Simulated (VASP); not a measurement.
Here is a VASP 6.6.1 calculation.

Contents of INCAR:

```
SYSTEM = AlRu
  ALGO = Normal
  DIPOL = 0.5 0.5 0.324
  EDIFF = 1E-6
  ENCUT = 400
  GGA = PE
  GGA_COMPAT = .FALSE.
  IDIPOL = 3
  ISIF = 2
  ISMEAR = 1
  IVDW = 12
  LASPH = .TRUE.
  LCHARG = .TRUE.
  LDIPOL = .TRUE.
  LELF = .TRUE.
  LREAL = .FALSE.
  LVACPOTAV = .TRUE.
  LVHAR = .TRUE.
  LWAVE = .FALSE.
  NBANDS = 44
  NELM = 120
  NELMDL = -8
  PREC = Accurate
  SIGMA = 0.1
```

File KPOINTS:

```
k-points
0
G
  12 8 1
  0 0 0
```

Contents of POSCAR:

```
AlRu
1.0
    2.9732536396      0.0000000000      0.0000000000
    0.0000000000      4.2048156413      0.0000000000
    0.0000000000      0.0000000000     28.3289964883
Ru Al
4 4
Direct
    0.0000000000      0.0000000000      0.2117971246
    0.0000000000      0.5000000000      0.2874620225
    0.0000000000      0.0000000000      0.3590671229
    0.0000000000      0.5000000000      0.4433201835
    0.5000000000      0.5000000000      0.2117971246
    0.5000000000      0.0000000000      0.2850945438
    0.5000000000      0.5000000000      0.3623531700
    0.5000000000      0.0000000000      0.4279538087
```

Potentials or basis: VASP PAW PBE potentials, release 64 (Ru_pv, Al).

Run with:

```console
$ cat potpaw_PBE.64/Ru_pv/POTCAR potpaw_PBE.64/Al/POTCAR > POTCAR
$ mpirun -np 1 vasp_std > vasp.out
```

(1) Predict the largest force.

(2) Predict the dispersion energy per atom.

(3) What does it give for the band gap on the k mesh?

Answers

(1) 1.620 eV/Å.

(2) -0.379 eV.

(3) zero (bands 34 and 35 overlap by 1.50 eV).

Cost: the PBE+D3(BJ) single point behind this (8 atoms in its input) needed 16 min of wall time on one MPI rank of virtual AMD Turin. The host was shared, so the time is rough.
